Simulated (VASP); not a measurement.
# TlO2 (fluorite type) (Fm-3m) in VASP: a series of runs

TlO2 (fluorite type) is run at these levels: PBE; tasks: single point.

All numbers are computed with VASP 6.6.1; they aren't measurements. Logs are shortened: lines on timing, memory, paths and dates and some standing lists are left out, and cuts for length are marked.

### 1 The cell of the first run

It takes space group Fm-3m (No. 225, cubic). The conventional cell has a = 5.534 Å, b = 5.534 Å, c = 5.534 Å, α = 90.00°, β = 90.00°, γ = 90.00°. Tl (site symmetry m-3m) has 8 O at 2.40 Å within 3.2 Å. O (site symmetry -43m) has 4 Tl at 2.40 Å and 6 O at 2.77 Å within 3.2 Å.

### 2 Single point, PBE

Input file INCAR:

```
SYSTEM = TlO2
  PREC = Accurate
  ENCUT = 600
  EDIFF = 1E-6
  ISMEAR = -1
  SIGMA = 0.06122561905347299
  LREAL = .FALSE.
  LASPH = .TRUE.
  NELM = 120
  ALGO = Normal
  ISIF = 2
  LWAVE = .FALSE.
  LCHARG = .FALSE.
  GGA = PE
  NBANDS = 20
  GGA_COMPAT = .FALSE.
```

Input file KPOINTS:

```
Automatic mesh
0
G
  12 12 12
  0 0 0
```

Input file POSCAR:

```
TlO2
1.0
    0.0000000000      2.7667501573      2.7667501573
    2.7667501573      0.0000000000      2.7667501573
    2.7667501573      2.7667501573      0.0000000000
Tl O
1 2
Direct
    0.0000000000      0.0000000000      0.0000000000
    0.2500000000      0.2500000000      0.2500000000
    0.7500000000      0.7500000000      0.7500000000
```

Potentials or basis: VASP PAW PBE potentials, release 64 (Tl_d, O).

Command:

```bash
cat potpaw_PBE.64/Tl_d/POTCAR potpaw_PBE.64/O/POTCAR > POTCAR
mpirun -np 1 vasp_std > vasp.out
```

OUTCAR:

```text
SYSTEM = TlO2
   PREC = Accurate
   ENCUT = 600
   EDIFF = 1E-6
   ISMEAR = -1
   LREAL = .FALSE.
   LASPH = .TRUE.
   NELM = 120
   ISIF = 2
   GGA = PE

 ion  position               nearest neighbor table
   1  0.000  0.000  0.000-   3 2.40   3 2.40   3 2.40   2 2.40   2 2.40   2 2.40   3 2.40   2 2.40

   2  0.250  0.250  0.250-   1 2.40   1 2.40   1 2.40   1 2.40
   3  0.750  0.750  0.750-   1 2.40   1 2.40   1 2.40   1 2.40

  LATTYP: Found a face centered cubic cell.
 ALAT       =     5.5335003146

  Lattice vectors:

 A1 = (   0.0000000000,   2.7667501573,   2.7667501573)
 A2 = (   2.7667501573,   0.0000000000,   2.7667501573)
 A3 = (   2.7667501573,   2.7667501573,   0.0000000000)

Analysis of symmetry for initial positions (statically):
=====================================================================
 Subroutine PRICEL returns:
 Original cell was already a primitive cell.

 Routine SETGRP: Setting up the symmetry group for a
 face centered cubic supercell.

 Subroutine GETGRP returns: Found 48 space group operations
 (whereof 48 operations were pure point group operations)
 out of a pool of 48 trial point group operations.

The static configuration has the point symmetry O_h .

Analysis of symmetry for dynamics (positions and initial velocities):
=====================================================================
 Subroutine PRICEL returns:
 Original cell was already a primitive cell.

 Routine SETGRP: Setting up the symmetry group for a
 face centered cubic supercell.

 Subroutine GETGRP returns: Found 48 space group operations
 (whereof 48 operations were pure point group operations)
 out of a pool of 48 trial point group operations.

The dynamic configuration has the point symmetry O_h .

 Subroutine INISYM returns: Found 48 space group operations
 (whereof 48 operations are pure point group operations),
 and found     1 'primitive' translations

----------------------------------------------------------------------------------------

                                     Primitive cell

  volume of cell :      42.3584

  direct lattice vectors                    reciprocal lattice vectors
     0.000000000  2.766750157  2.766750157    -0.180717438  0.180717438  0.180717438
     2.766750157  0.000000000  2.766750157     0.180717438 -0.180717438  0.180717438
     2.766750157  2.766750157  0.000000000     0.180717438  0.180717438 -0.180717438

  length of vectors
     3.912775596  3.912775596  3.912775596     0.313011784  0.313011784  0.313011784

  position of ions in fractional coordinates (direct lattice)
     0.000000000  0.000000000  0.000000000
     0.250000000  0.250000000  0.250000000
     0.750000000  0.750000000  0.750000000

  ion indices of the primitive-cell ions
   primitive index   ion index
                 1           1
                 2           2
                 3           3

----------------------------------------------------------------------------------------

 KPOINTS: Automatic mesh

Automatic generation of k-mesh.
 Grid dimensions read from file:
 generate k-points for:   12   12   12

 Generating k-lattice:

  Cartesian coordinates                     Fractional coordinates (reciprocal lattice)
    -0.015059786  0.015059786  0.015059786     0.083333333  0.000000000  0.000000000
     0.015059786 -0.015059786  0.015059786     0.000000000  0.083333333  0.000000000
     0.015059786  0.015059786 -0.015059786     0.000000000  0.000000000  0.083333333

  Length of vectors
     0.026084315  0.026084315  0.026084315

  Shift w.r.t. Gamma in fractional coordinates (k-lattice)
     0.000000000  0.000000000  0.000000000

 Subroutine IBZKPT returns following result:
 ===========================================

 Found     72 irreducible k-points:

 Following reciprocal coordinates:
            Coordinates               Weight
  0.000000  0.000000  0.000000      1.000000
  0.083333  0.000000  0.000000      8.000000
  0.166667  0.000000  0.000000      8.000000
  0.250000  0.000000  0.000000      8.000000
  0.333333  0.000000  0.000000      8.000000
  0.416667  0.000000  0.000000      8.000000
[... 16 lines left out ...]
  0.500000  0.166667  0.000000     24.000000
 -0.416667  0.166667  0.000000     24.000000
 [... further k-points ...]
   k-points           NKPTS =     72   k-points in BZ     NKDIM =     72   number of bands    NBANDS=     20
   number of dos      NEDOS =    301   number of ions     NIONS =      3
   total plane-waves  NPLWV =  32768
   dimension x,y,z NGX =    32 NGY =   32 NGZ =   32
   dimension x,y,z NGXF=    64 NGYF=   64 NGZF=   64
   ions per type =               1   2
   NGX,Y,Z   is equivalent  to a cutoff of  13.60, 13.60, 13.60 a.u.
   NGXF,Y,Z  is equivalent  to a cutoff of  27.19, 27.19, 27.19 a.u.
 SYSTEM =  TlO2
   PREC   = accura    normal or accurate (medium, high low for compatibility)
   ISTART =      0    job   : 0-new  1-cont  2-samecut
   ICHARG =      2    charge: 1-file 2-atom 10-const
   ISPIN  =      1    spin polarized calculation?
   LNONCOLLINEAR =      F non collinear calculations
   LSORBIT =      F    spin-orbit coupling
   LASPH  =      T    aspherical Exc in radial PAW
   ENCUT  =  600.0 eV  44.10 Ry    6.64 a.u.   7.81  7.81  7.81*2*pi/ulx,y,z
   NELM   =    120;   NELMIN=  2; NELMDL= -5     # of ELM steps
   EDIFF  = 0.1E-05   stopping-criterion for ELM
   LREAL  =      F    real-space projection
   EDIFFG = 0.1E-04   stopping-criterion for IOM
   NSW    =      0    number of steps for IOM
   IBRION =     -1    ionic relax: 0-MD 1-quasi-New 2-CG
   NFREE  =      0    steps in history (QN), initial steepest desc. (CG)
   ISIF   =      2    stress and relaxation
   ISYM   =      2    0-nonsym 1-usesym 2-fastsym
   POTIM  = 0.5000    time-step for ionic-motion
   TEBEG  =    0.0;   TEEND  =   0.0 temperature during run
   PSTRESS=    0.0 pullay stress
   NELECT =      25.0000    total number of electrons
   NUPDOWN=      -1.0000    fix difference up-down
   EMIN   =  10.00;   EMAX   =-10.00  energy-range for DOS
   EFERMI =   0.00;   METHOD = LEGACY
   ISMEAR =    -1;   SIGMA  =   0.06  broadening in eV -4-tet -1-fermi 0-gaus
   EFERMI_NEDOS =   21; number of points for ismear=-14 and -15
   IALGO  =     38    algorithm
   IMIX   =      4    mixing-type and parameters
     AMIX     =   0.40;   BMIX     =  1.00
     AMIX_MAG =   1.60;   BMIX_MAG =  1.00
  volume/ion in A,a.u.               =      14.12        95.28
  Fermi-wavevector in a.u.,A,eV,Ry     =   1.373225  2.595018 25.657127  1.885746
  Thomas-Fermi vector in A             =   2.498761
   LORBIT       =      0    0 simple, 1 ext, 2 COOP (PROOUT), +10 PAW based schemes
   GGA     = PE    functional components
   LHFCALC =     F    Hartree Fock is set to
   AEXX    =    0.0000 exact exchange contribution
   IVDW    =     0    specifies the selected vdW correction
   LEPSILON=     F    determine dielectric tensor
   LRPA    =     F    only Hartree local field effects (RPA)
 non-spin polarized calculation
  energy-cutoff  :      600.00
  volume of cell :       42.36
 maximum number of plane-waves:      1428
   NGX = 15   NGY = 15   NGZ = 15

 number of electron      24.9999999 magnetization

 Free energy of the ion-electron system (eV)
  ---------------------------------------------------
  ext. energy  EPLUGINS =         0.00000000
  ---------------------------------------------------
  free energy    TOTEN  =       -12.44775395 eV

  energy without entropy =      -12.39287528  energy(sigma->0) =      -12.42031461

 E-fermi :   3.4464     XC(G=0): -10.6605

 val. band max:        3.4383404952   @ k =  -0.3333   0.2500   0.0000
 cond. band min:       3.4577448047   @ k =   0.5000   0.5000   0.0000
 fundamental gap:      0.0194043095
 Fermi energy:         3.4463811524

 k-point     1 :       0.0000    0.0000    0.0000
  band No.  band energies     occupation
      1     -14.0433      2.00000
      2     -11.9710      2.00000
      3      -6.3094      2.00000
      4      -6.3094      2.00000
      5      -6.3094      2.00000
      6      -5.7654      2.00000
[... 12 lines left out ...]
     19      20.4328      0.00000
     20      20.4328      0.00000

 k-point     2 :       0.0833    0.0000    0.0000
  band No.  band energies     occupation
      1     -14.0005      2.00000
      2     -12.0220      2.00000
      3      -6.2934      2.00000
      4      -6.2934      2.00000
      5      -6.2278      2.00000
      6      -5.7679      2.00000
[... 12 lines left out ...]
     19      20.3177      0.00000
     20      20.3177      0.00000

 k-point     3 :       0.1667    0.0000    0.0000
  band No.  band energies     occupation
      1     -13.8784      2.00000
      2     -12.1584      2.00000
      3      -6.2521      2.00000
      4      -6.2521      2.00000
      5      -6.0116      2.00000
      6      -5.7713      2.00000
[... 12 lines left out ...]
     19      20.0673      0.00000
     20      20.0673      0.00000

 k-point     4 :       0.2500    0.0000    0.0000
  band No.  band energies     occupation
      1     -13.6954      2.00000
      2     -12.3436      2.00000
      3      -6.2035      2.00000
      4      -6.2035      2.00000
      5      -5.7653      2.00000
      6      -5.7653      2.00000
[... 12 lines left out ...]
     19      19.8226      0.00000
     20      19.8226      0.00000

 k-point     5 :       0.3333    0.0000    0.0000
  band No.  band energies     occupation
      1     -13.4802      2.00000
      2     -12.5425      2.00000
      3      -6.1676      2.00000
      4      -6.1676      2.00000
      5      -5.7430      2.00000
      6      -5.7430      2.00000
[... 12 lines left out ...]
     19      19.6493      0.00000
     20      19.6493      0.00000

 k-point     6 :       0.4167    0.0000    0.0000
  band No.  band energies     occupation
      1     -13.2710      2.00000
      2     -12.7285      2.00000
      3      -6.1511      2.00000
      4      -6.1511      2.00000
      5      -5.7144      2.00000
      6      -5.7144      2.00000
[... 12 lines left out ...]
     19      19.5550      0.00000
     20      19.5550      0.00000

 k-point     7 :       0.5000    0.0000    0.0000
  band No.  band energies     occupation
      1     -13.1543      2.00000
      2     -12.8342      2.00000
      3      -6.1471      2.00000
      4      -6.1471      2.00000
      5      -5.7014      2.00000
      6      -5.7014      2.00000
[... 12 lines left out ...]
     19      19.5262      0.00000
     20      19.5262      0.00000
[... 277 lines left out ...]
 k-point    20 :       0.2500    0.1667    0.0000
  band No.  band energies     occupation
      1     -13.6920      2.00000
      2     -12.3403      2.00000
      3      -6.1500      2.00000
      4      -6.1490      2.00000
      5      -5.8454      2.00000
      6      -5.7647      2.00000
[... 12 lines left out ...]
     19      20.4310      0.00000
     20      21.0546      0.00000

 k-point    21 :       0.3333    0.1667    0.0000
  band No.  band energies     occupation
      1     -13.5127      2.00000
      2     -12.5002      2.00000
      3      -6.1028      2.00000
      4      -6.0933      2.00000
      5      -5.8430      2.00000
      6      -5.7135      2.00000
[... 12 lines left out ...]
     19      20.3269      0.00000
     20      21.8979      0.00000

 k-point    22 :       0.4167    0.1667    0.0000
  band No.  band energies     occupation
      1     -13.3175      2.00000
      2     -12.6652      2.00000
      3      -6.0751      2.00000
      4      -6.0585      2.00000
      5      -5.7970      2.00000
      6      -5.6987      2.00000
[... 12 lines left out ...]
     19      20.2088      0.00000
     20      21.8595      0.00000

 k-point    23 :       0.5000    0.1667    0.0000
  band No.  band energies     occupation
      1     -13.1426      2.00000
      2     -12.8150      2.00000
      3      -6.0646      2.00000
      4      -6.0437      2.00000
      5      -5.7292      2.00000
      6      -5.7016      2.00000
[... 12 lines left out ...]
     19      19.9892      0.00000
     20      21.8226      0.00000

 k-point    24 :      -0.4167    0.1667    0.0000
  band No.  band energies     occupation
      1     -13.1012      2.00000
      2     -12.8533      2.00000
      3      -6.0650      2.00000
      4      -6.0400      2.00000
      5      -5.7319      2.00000
      6      -5.6814      2.00000
[... 12 lines left out ...]
     19      19.6612      0.00000
     20      21.9603      0.00000

 [... further k-points ...]

------------------------ aborting loop because EDIFF is reached ----------------------------------------

  FORCE on cell =-STRESS in cart. coord.  units (eV):
  Direction    XX          YY          ZZ          XY          YZ          ZX
  --------------------------------------------------------------------------------------
  -------------------------------------------------------------------------------------
  Total       -1.1452348     -1.1452348     -1.1452348      0.0000000     -0.0000000      0.0000000
  in kB      -43.3176895    -43.3176895    -43.3176895      0.0000000     -0.0000000      0.0000000
  external PRESSURE =     -43.3176895 kB  Pullay stress =       0.0000000 kB

 VOLUME and BASIS-vectors are now :
 -----------------------------------------------------------------------------
  energy-cutoff  :      600.00
  volume of cell :       42.36
      direct lattice vectors                 reciprocal lattice vectors
     0.000000000  2.766750157  2.766750157    -0.180717438  0.180717438  0.180717438
     2.766750157  0.000000000  2.766750157     0.180717438 -0.180717438  0.180717438
     2.766750157  2.766750157  0.000000000     0.180717438  0.180717438 -0.180717438

 POSITION                                       TOTAL-FORCE (eV/Angst)
 -----------------------------------------------------------------------------------
      0.00000      0.00000      0.00000         0.000000     -0.000000      0.000000
      1.38338      1.38338      1.38338         0.000000      0.000000      0.000000
      4.15013      4.15013      4.15013        -0.000000      0.000000     -0.000000
 -----------------------------------------------------------------------------------
    total drift:                                0.000000     -0.000000      0.000000

  FREE ENERGIE OF THE ION-ELECTRON SYSTEM (eV)
  ---------------------------------------------------
  free  energy   TOTEN  =       -12.4477539515 eV

  energy  without entropy=      -12.3928752768  energy(sigma->0) =      -12.42031461
```

Run time: 72 s. Hardware: 1 thread of Intel Xeon 8481C, shared host; peak memory 0.22 GiB.

Results:

| Item | Value |
| --- | --- |
| Free energy | -12.4478 eV |
| Pressure | -4.3 GPa |
| Band gap on the k mesh | zero (an odd number of electrons rules out a gap without spin polarisation) |

Levels at points of the mesh, in eV from the Fermi level:
| k point | band 9 | band 10 | band 11 | band 12 | band 13 | band 14 | band 15 | band 16 | band 17 | band 18 |
| --- | --- | --- | --- | --- | --- | --- | --- | --- | --- | --- |
| (0.00, 0.00, 0.00) | -0.96 | -0.96 | -0.70 | -0.70 | -0.70 | -0.49 | 8.98 | 8.98 | 8.98 | 13.12 |
| (0.50, 0.00, 0.00) | -2.41 | -1.93 | -1.93 | -0.59 | -0.59 | 3.70 | 7.92 | 11.17 | 11.17 | 15.64 |
| (0.50, 0.50, 0.00) | -3.36 | -3.36 | 0.01 | 0.24 | 0.24 | 3.44 | 7.63 | 10.32 | 12.00 | 12.00 |

Caveat: the cell stands under tension; spin-orbit coupling is left out, which moves the levels of the heavy elements; an odd number of electrons without spin polarisation forces a metal; a magnetic or distorted state may lie lower.

(Part 1 of 2 ends here.)
